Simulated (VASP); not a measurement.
# MoP (P-6m2) in VASP: single point with PBE

Aim: the single point of MoP with PBE.

Everything below comes from runs of VASP 6.6.1. Logs are shortened: lines on timing, memory, paths and dates and some standing lists are left out, and cuts for length are marked.

## Step 1: The cell of the first run

It takes space group P-6m2 (No. 187, hexagonal). The conventional cell has a = 3.241 Å, b = 3.241 Å, c = 3.195 Å, α = 90.00°, β = 90.00°, γ = 120.00°. Within 3.3 Å of Mo (site symmetry -6m2) lie 6 P at 2.46 Å and 8 Mo at 3.20 to 3.24 Å. P (site symmetry -6m2) has 6 Mo at 2.46 Å and 8 P at 3.20 to 3.24 Å within 3.3 Å.

## Step 2: Single point, PBE

Contents of INCAR:

```
PREC = Accurate
ENCUT = 500
EDIFF = 1E-6
ISMEAR = 0
SIGMA = 0.1
LREAL = Auto
LASPH = True
NELM = 120
ALGO = Normal
ISIF = 2
LWAVE = False
LCHARG = False
GGA = PE
NBANDS = 174
GGA_COMPAT = False
KPAR = 4
```

Contents of KPOINTS:

```
Automatic mesh
0
Gamma
  4 4 4
  0.5 0.5 0.5
```

Contents of POSCAR:

```
MoP
1.0
    0.0000000001     -5.6136513309      6.3904533237
    0.0000000001     -5.6136513309     -6.3904533237
    6.4820862141      5.6136513310      0.0000000000
Mo P
16 16
Direct
    0.5000000000      0.5000000000      1.0000000000
    0.8750000000      0.3750000000      0.7500000000
    0.1250000000      0.1250000000      0.7500000000
    0.3750000000      0.8750000000      0.7500000000
    0.3750000000      0.3750000000      0.2500000000
    0.7500000000      0.2500000000      0.0000000000
    0.0000000000      0.0000000000      0.0000000000
    0.2500000000      0.7500000000      0.0000000000
    0.6250000000      0.6250000000      0.7500000000
    1.0000000000      0.5000000000      0.5000000000
    0.2500000000      0.2500000000      0.5000000000
    0.5000000000      1.0000000000      0.5000000000
    0.6250000000      0.1250000000      0.2500000000
    0.8750000000      0.8750000000      0.2500000000
    0.1250000000      0.6250000000      0.2500000000
    0.7500000000      0.7500000000      0.5000000000
    0.8333333333      0.5833333333      0.2500000000
    0.2083333333      0.4583333333      1.0000000000
    0.4583333333      0.2083333333      1.0000000000
    0.7083333333      0.9583333333      1.0000000000
    0.7083333333      0.4583333333      0.5000000000
    0.0833333333      0.3333333333      0.2500000000
    0.3333333333      0.0833333333      0.2500000000
    0.5833333333      0.8333333333      0.2500000000
    0.9583333333      0.7083333333      0.0000000000
    0.3333333333      0.5833333333      0.7500000000
    0.5833333333      0.3333333333      0.7500000000
    0.8333333333      0.0833333333      0.7500000000
    0.9583333333      0.2083333333      0.5000000000
    0.2083333333      0.9583333333      0.5000000000
    0.4583333333      0.7083333333      0.5000000000
    0.0833333333      0.8333333333      0.7500000000
```

Potentials or basis: VASP PAW PBE potentials, release 64 (Mo_sv, P).

The run is started by

```console
$ cat potpaw_PBE.64/Mo_sv/POTCAR potpaw_PBE.64/P/POTCAR > POTCAR
$ mpirun -np 4 vasp_std > vasp.out
```

OUTCAR:

```text
PREC = Accurate
   ENCUT = 500
   EDIFF = 1E-6
   ISMEAR = 0
   LREAL = Auto
   LASPH = True
   NELM = 120
   ISIF = 2
   GGA = PE

 ion  position               nearest neighbor table
   1  0.500  0.500  0.000-  26 2.46  27 2.46  17 2.46  24 2.46  19 2.46  18 2.46   6 3.20   8 3.20
                             5 3.24   9 3.24   3 3.24  14 3.24  16 3.24  11 3.24
   2  0.875  0.375  0.750-  21 2.46  29 2.46  25 2.46  18 2.46  28 2.46  27 2.46   3 3.20   9 3.20
                             6 3.24  10 3.24   8 3.24  12 3.24  15 3.24  13 3.24
   3  0.125  0.125  0.750-  29 2.46  30 2.46  18 2.46  19 2.46  28 2.46  32 2.46   2 3.20   4 3.20
                             7 3.24  11 3.24   1 3.24  16 3.24   5 3.24  14 3.24
   4  0.375  0.875  0.750-  30 2.46  31 2.46  19 2.46  20 2.46  26 2.46  32 2.46   3 3.20   9 3.20
                             8 3.24  12 3.24  10 3.24   6 3.24  13 3.24  15 3.24
   5  0.375  0.375  0.250-  18 2.46  19 2.46  21 2.46  31 2.46  23 2.46  22 2.46  13 3.20  15 3.20
                             1 3.24  11 3.24   7 3.24  16 3.24   9 3.24   3 3.24
   6  0.750  0.250  0.000-  27 2.46  28 2.46  17 2.46  22 2.46  20 2.46  19 2.46   1 3.20   7 3.20
                             2 3.24  13 3.24   4 3.24  15 3.24  10 3.24  12 3.24
   7  0.000  0.000  0.000-  28 2.46  32 2.46  22 2.46  23 2.46  20 2.46  25 2.46   6 3.20   8 3.20
                             3 3.24  14 3.24   9 3.24   5 3.24  11 3.24  16 3.24
   8  0.250  0.750  0.000-  26 2.46  32 2.46  23 2.46  24 2.46  18 2.46  25 2.46   1 3.20   7 3.20
                             4 3.24  15 3.24  13 3.24   2 3.24  12 3.24  10 3.24
   9  0.625  0.625  0.750-  21 2.46  31 2.46  25 2.46  20 2.46  27 2.46  26 2.46   2 3.20   4 3.20
[... 17 lines left out ...]
  19  0.458  0.208  0.000-   5 2.46  13 2.46   3 2.46   4 2.46   6 2.46   1 2.46
  20  0.708  0.958  0.000-  13 2.46  14 2.46   4 2.46   9 2.46   7 2.46   6 2.46
  21  0.708  0.458  0.500-   2 2.46   9 2.46   5 2.46  13 2.46  10 2.46  16 2.46
  22  0.083  0.333  0.250-  10 2.46  11 2.46   6 2.46   7 2.46   5 2.46  15 2.46
[... 8 lines left out ...]
  31  0.458  0.708  0.500-   4 2.46   9 2.46   5 2.46  15 2.46  12 2.46  16 2.46
  32  0.083  0.833  0.750-   7 2.46   8 2.46  10 2.46  16 2.46   3 2.46   4 2.46

  LATTYP: Found a face centered orthorhombic cell.
 ALAT       =    11.2273026618
 B/A-ratio  =     1.1383773140
 C/A-ratio  =     1.1547005384

  Lattice vectors:

 A1 = (   6.4820862142,   0.0000000001,  -6.3904533237)
 A2 = (   6.4820862143,  -5.6136513308,   0.0000000000)
 A3 = (   0.0000000001,  -5.6136513309,  -6.3904533237)

Analysis of symmetry for initial positions (statically):
=====================================================================
 Subroutine PRICEL returns following result:

  LATTYP: Found a hexagonal cell.
 ALAT       =     3.2410431071
 C/A-ratio  =     0.9858636730

  Lattice vectors:

 A1 = (  -3.2410431071,  -0.0000000001,   0.0000000000)
 A2 = (   1.6205215536,  -2.8068256654,   0.0000000000)
 A3 = (  -0.0000000000,   0.0000000000,   3.1952266619)

  16 primitive cells build up your supercell.

 Routine SETGRP: Setting up the symmetry group for a
 face centered orthorhombic supercell.

 Subroutine GETGRP returns: Found  4 space group operations
 (whereof  4 operations were pure point group operations)
 out of a pool of  8 trial point group operations.

The static configuration has the point symmetry C_2v.

Analysis of symmetry for dynamics (positions and initial velocities):
=====================================================================
 Subroutine PRICEL returns following result:

  LATTYP: Found a hexagonal cell.
 ALAT       =     3.2410431071
 C/A-ratio  =     0.9858636730

  Lattice vectors:

 A1 = (  -3.2410431071,  -0.0000000001,   0.0000000000)
 A2 = (   1.6205215536,  -2.8068256654,   0.0000000000)
 A3 = (  -0.0000000000,   0.0000000000,   3.1952266619)

  16 primitive cells build up your supercell.

 Routine SETGRP: Setting up the symmetry group for a
 face centered orthorhombic supercell.

 Subroutine GETGRP returns: Found  4 space group operations
 (whereof  4 operations were pure point group operations)
 out of a pool of  8 trial point group operations.

The dynamic configuration has the point symmetry C_2v.

 Subroutine INISYM returns: Found  4 space group operations
 (whereof  4 operations are pure point group operations),
 and found    16 'primitive' translations

----------------------------------------------------------------------------------------

                                     Primitive cell

[... 32 lines left out ...]
     0.038567830  0.000000000  0.000000000     0.000000000  0.000000000  0.250000000

  Length of vectors
     0.035359660  0.035359660  0.038567830

  Shift w.r.t. Gamma in fractional coordinates (k-lattice)
     0.500000000  0.500000000  0.500000000

 Subroutine IBZKPT returns following result:
 ===========================================

 Found     15 irreducible k-points:

 Following reciprocal coordinates:
            Coordinates               Weight
  0.125000  0.125000  0.125000      4.000000
  0.375000  0.125000  0.125000      8.000000
 -0.375000  0.125000  0.125000      4.000000
 -0.125000  0.125000  0.125000      4.000000
  0.375000  0.375000  0.125000      2.000000
 -0.375000  0.375000  0.125000      4.000000
 -0.125000  0.375000  0.125000      8.000000
 -0.375000 -0.375000  0.125000      4.000000
 -0.125000 -0.375000  0.125000      8.000000
 -0.125000 -0.125000  0.125000      2.000000
  0.125000  0.125000  0.375000      2.000000
 -0.125000  0.125000  0.375000      4.000000
 -0.375000  0.375000  0.375000      4.000000
 -0.125000  0.375000  0.375000      4.000000
 -0.375000 -0.375000  0.375000      2.000000
   k-points           NKPTS =     15   k-points in BZ     NKDIM =     15   number of bands    NBANDS=    174
   number of dos      NEDOS =    301   number of ions     NIONS =     32
   total plane-waves  NPLWV = 262144
   dimension x,y,z NGX =    64 NGY =   64 NGZ =   64
   dimension x,y,z NGXF=   128 NGYF=  128 NGZF=  128
   ions per type =              16  16
   NGX,Y,Z   is equivalent  to a cutoff of  12.51, 12.51, 12.41 a.u.
   NGXF,Y,Z  is equivalent  to a cutoff of  25.02, 25.02, 24.82 a.u.
 SYSTEM =  unknown system
   PREC   = accura    normal or accurate (medium, high low for compatibility)
   ISTART =      0    job   : 0-new  1-cont  2-samecut
   ICHARG =      2    charge: 1-file 2-atom 10-const
   ISPIN  =      1    spin polarized calculation?
   LNONCOLLINEAR =      F non collinear calculations
   LSORBIT =      F    spin-orbit coupling
   LASPH  =      T    aspherical Exc in radial PAW
   ENCUT  =  500.0 eV  36.75 Ry    6.06 a.u.  15.51 15.51 15.63*2*pi/ulx,y,z
   NELM   =    120;   NELMIN=  2; NELMDL= -5     # of ELM steps
   EDIFF  = 0.1E-05   stopping-criterion for ELM
   LREAL  =      T    real-space projection
   EDIFFG = 0.1E-04   stopping-criterion for IOM
   NSW    =      0    number of steps for IOM
   IBRION =     -1    ionic relax: 0-MD 1-quasi-New 2-CG
   NFREE  =      0    steps in history (QN), initial steepest desc. (CG)
   ISIF   =      2    stress and relaxation
   ISYM   =      2    0-nonsym 1-usesym 2-fastsym
   POTIM  = 0.5000    time-step for ionic-motion
   TEBEG  =    0.0;   TEEND  =   0.0 temperature during run
   PSTRESS=    0.0 pullay stress
   NELECT =     304.0000    total number of electrons
   NUPDOWN=      -1.0000    fix difference up-down
   EMIN   =  10.00;   EMAX   =-10.00  energy-range for DOS
   EFERMI =   0.00;   METHOD = LEGACY
   ISMEAR =     0;   SIGMA  =   0.10  broadening in eV -4-tet -1-fermi 0-gaus
   EFERMI_NEDOS =   21; number of points for ismear=-14 and -15
   IALGO  =     38    algorithm
   IMIX   =      4    mixing-type and parameters
     AMIX     =   0.40;   BMIX     =  1.00
     AMIX_MAG =   1.60;   BMIX_MAG =  1.00
  volume/ion in A,a.u.               =      14.53        98.08
  Fermi-wavevector in a.u.,A,eV,Ry     =   1.420775  2.684876 27.464753  2.018602
  Thomas-Fermi vector in A             =   2.541655
   LORBIT       =      0    0 simple, 1 ext, 2 COOP (PROOUT), +10 PAW based schemes
   GGA     = PE    functional components
   LHFCALC =     F    Hartree Fock is set to
   AEXX    =    0.0000 exact exchange contribution
   IVDW    =     0    specifies the selected vdW correction
   LEPSILON=     F    determine dielectric tensor
   LRPA    =     F    only Hartree local field effects (RPA)
 non-spin polarized calculation
 Gauss-broadening in eV      SIGMA  =   0.10
  energy-cutoff  :      500.00
  volume of cell :      465.07
 maximum number of plane-waves:     11841
 NGX is ok and might be reduce to    64
   NGX = 31   NGY = 31   NGZ = 31

 number of electron     303.9999981 magnetization

 Free energy of the ion-electron system (eV)
  ---------------------------------------------------
  ext. energy  EPLUGINS =         0.00000000
  ---------------------------------------------------
  free energy    TOTEN  =      -282.73362068 eV

  energy without entropy =     -282.65778667  energy(sigma->0) =     -282.69570367

 E-fermi :  11.7158     XC(G=0): -12.5321

 val. band max:       11.6900948575   @ k =  -0.1250  -0.3750   0.1250
 cond. band min:      11.7208304084   @ k =   0.3750   0.1250   0.1250
 fundamental gap:      0.0307355509
 Fermi energy:        11.7157934399

 k-point     1 :       0.1250    0.1250    0.1250
  band No.  band energies     occupation
      1     -49.4705      2.00000
      2     -49.4533      2.00000
      3     -49.4533      2.00000
      4     -49.4523      2.00000
      5     -49.4508      2.00000
      6     -49.4447      2.00000
[... 2494 lines left out ...]
    163      13.2285      0.00000
    164      13.2285      0.00000
 [bands above 164 left out]

------------------------ aborting loop because EDIFF is reached ----------------------------------------

  FORCE on cell =-STRESS in cart. coord.  units (eV):
  Direction    XX          YY          ZZ          XY          YZ          ZX
  --------------------------------------------------------------------------------------
  -------------------------------------------------------------------------------------
  Total       -0.3535598      0.9341715      0.1240175     -0.0000000      0.0000000      0.0000000
  in kB       -1.2180120      3.2182168      0.4272398     -0.0000000      0.0000000      0.0000000
  external PRESSURE =       0.8091482 kB  Pullay stress =       0.0000000 kB

 VOLUME and BASIS-vectors are now :
 -----------------------------------------------------------------------------
  energy-cutoff  :      500.00
  volume of cell :      465.07
      direct lattice vectors                 reciprocal lattice vectors
     0.000000000 -5.613651331  6.390453324     0.077135660 -0.089068588  0.078241711
     0.000000000 -5.613651331 -6.390453324     0.077135660 -0.089068588 -0.078241711
     6.482086214  5.613651331  0.000000000     0.154271321  0.000000000  0.000000000

 POSITION                                       TOTAL-FORCE (eV/Angst)
 -----------------------------------------------------------------------------------
      0.00000     -5.61365      0.00000         0.000000     -0.030013      0.000000
      4.86156     -2.80683      3.19523         0.000000     -0.030013      0.000000
      4.86156      2.80683      0.00000         0.000000     -0.030013      0.000000
      4.86156     -2.80683     -3.19523         0.000000     -0.030013      0.000000
      1.62052     -2.80683      0.00000         0.000000     -0.030013      0.000000
      0.00000     -5.61365      3.19523         0.000000     -0.030013      0.000000
[... 24 lines left out ...]
      3.24104     -3.74243     -1.59761        -0.000000      0.030013      0.000000
      4.86156     -0.93561     -4.79284        -0.000000      0.030013      0.000000
 -----------------------------------------------------------------------------------
    total drift:                                0.000001      0.090076     -0.000000

  FREE ENERGIE OF THE ION-ELECTRON SYSTEM (eV)
  ---------------------------------------------------
  free  energy   TOTEN  =      -282.7336206822 eV

  energy  without entropy=     -282.6577866664  energy(sigma->0) =     -282.69570367
```

Run time: 22 min. Hardware: 4 MPI ranks of AMD EPYC 7R43 (Zen 3), shared host; peak memory 1 GiB.

Results:

```yaml
Free_energy: -282.7336 eV
Pressure: 0.1 GPa
Largest_force: 0.030 eV/Å
Band_gap_on_the_k_mesh: zero (bands 152 and 153 overlap by 0.33 eV)
```

Forces on the atoms (eV/Å):
```
Mo   0.000 -0.030  0.000
Mo   0.000 -0.030  0.000
Mo   0.000 -0.030  0.000
Mo   0.000 -0.030  0.000
Mo   0.000 -0.030  0.000
Mo   0.000 -0.030  0.000
Mo   0.000 -0.030  0.000
Mo   0.000 -0.030  0.000
Mo   0.000 -0.030  0.000
Mo   0.000 -0.030  0.000
Mo   0.000 -0.030  0.000
Mo   0.000 -0.030  0.000
Mo   0.000 -0.030  0.000
Mo   0.000 -0.030  0.000
Mo   0.000 -0.030  0.000
Mo   0.000 -0.030  0.000
P    0.000  0.030  0.000
P    0.000  0.030  0.000
P    0.000  0.030  0.000
P    0.000  0.030  0.000
P    0.000  0.030  0.000
P    0.000  0.030  0.000
P    0.000  0.030  0.000
P    0.000  0.030  0.000
P    0.000  0.030  0.000
P    0.000  0.030  0.000
P    0.000  0.030  0.000
P    0.000  0.030  0.000
P    0.000  0.030  0.000
P    0.000  0.030  0.000
P    0.000  0.030  0.000
P    0.000  0.030  0.000
```

Levels at points of the mesh, in eV from the Fermi level:
| k point | band 150 | band 151 | band 152 | band 153 | band 154 | band 155 |
| --- | --- | --- | --- | --- | --- | --- |
| (0.12, 0.12, 0.12) | -0.46 | -0.04 | -0.04 | 0.18 | 0.42 | 0.42 |

The gap in the log of VASP goes by the Fermi energy; the results here count the filled bands.